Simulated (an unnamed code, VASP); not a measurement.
**MoS2 in VASP and in the unnamed code**

```
CELL_PARAMETERS angstrom
3.30680 0.00000 0.00000
-1.65340 2.86377 0.00000
0.00000 0.00000 12.96670
ATOMIC_POSITIONS crystal
Mo 0.66667 0.33333 0.25014
Mo 0.33333 0.66667 0.74986
S 0.33333 0.66667 0.37960
S 0.66667 0.33333 0.87931
S 0.33333 0.66667 0.12069
S 0.66667 0.33333 0.62040
```

Alike in both runs: task single point; functional PBE; dispersion D3(BJ); k mesh 12 × 12 × 4; occupations gaussian, width 0.05 eV; no spin polarisation.

|  | VASP | unnamed code |
| --- | --- | --- |
| version | VASP 6.6.1 | unnamed code |
| potentials or method | VASP PAW PBE potentials, release 64 (Mo_sv, S) | scalar-relativistic, plane waves, PAW |
| plane-wave cutoff (eV) | 520 | 420 |
| valence electrons in the cell | 52 | 52 |

```csv
,VASP,unnamed code,unnamed code less VASP
gap on the k mesh at the Fermi level (eV),0.95,0.94,-0.010
least direct gap on the mesh (eV),1.43,1.43,-0.002
pressure (GPa),-18.1,-18.1,+0.07
"traceless stress, the component that is largest in VASP (GPa)",-3.63,-3.62,+0.012
rms of the force components (eV/Å),1.088,1.085,-0.0025
```

Atom by atom the forces differ by 0.003 eV/Å (rms over components).

Run times:

- unnamed code: 4.5 s of wall time on 4 threads of an Arm Neoverse V1, started by `dft run input.yaml --threads 4 --pin off --max-ram 8192MiB --backend cpu --events-out ev --progress --plain --runs-dir out`.

Each run was timed once on a shared host, so it is rough. A time includes anything else that the run computed. The unnamed code was a development build.
